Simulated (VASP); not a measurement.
# La4NbO3: single point with PBE

The system is La4NbO3.

```
La Nb O
1.0
     5.94883    0.00000    0.00000
     0.00000    5.94883    0.00000
     0.00000    0.00000    5.94883
La Nb O
4 1 3
Cartesian
  1.4138 1.4138 1.4138
  4.5350 4.5350 1.4138
  4.5350 1.4138 4.5350
  1.4138 4.5350 4.5350
  0.0000 0.0000 0.0000
  2.9744 0.0000 0.0000
  0.0000 2.9744 0.0000
  0.0000 0.0000 2.9744
```

The cell was generated, and may not be a known phase.

- Program: VASP 6.6.1
- Task: single point
- Functional: PBE
- Potentials or basis: VASP PAW PBE potentials, release 64 (La, Nb_sv, O)
- Cutoff: 600 eV
- k mesh: 3 × 3 × 3
- Occupations: gaussian, width 0.2 eV
- Spin: no spin polarisation
- Dipole correction: no
- Further INCAR settings: ALGO = Normal; EDIFF = 1e-06; NBANDS = 48

```json
{"Pressure": "0.4 GPa", "Largest force": "0.042 eV/Å", "Band gap on the k mesh": "zero (an odd number of electrons rules out a gap without spin polarisation)"}
```

Forces in eV/Å, atoms in the order of the input:
```
La   0.024  0.024  0.024
La  -0.024 -0.024  0.024
La  -0.024  0.024 -0.024
La   0.024 -0.024 -0.024
Nb   0.000  0.000  0.000
O    0.000  0.000  0.000
O    0.000  0.000  0.000
O    0.000  0.000  0.000
```

Levels at points of the mesh, in eV from the Fermi level:
| k point | band 36 | band 37 | band 38 | band 39 | band 40 | band 41 |
| --- | --- | --- | --- | --- | --- | --- |
| (0.00, 0.00, 0.00) | -0.23 | -0.23 | -0.23 | 0.63 | 0.84 | 0.84 |

Wall time 2.6 min on 1 thread of Intel Xeon 8481C (shared host), peak memory 0.34 GiB.

Caveat: spin-orbit coupling is left out, which moves the levels of the heavy elements.
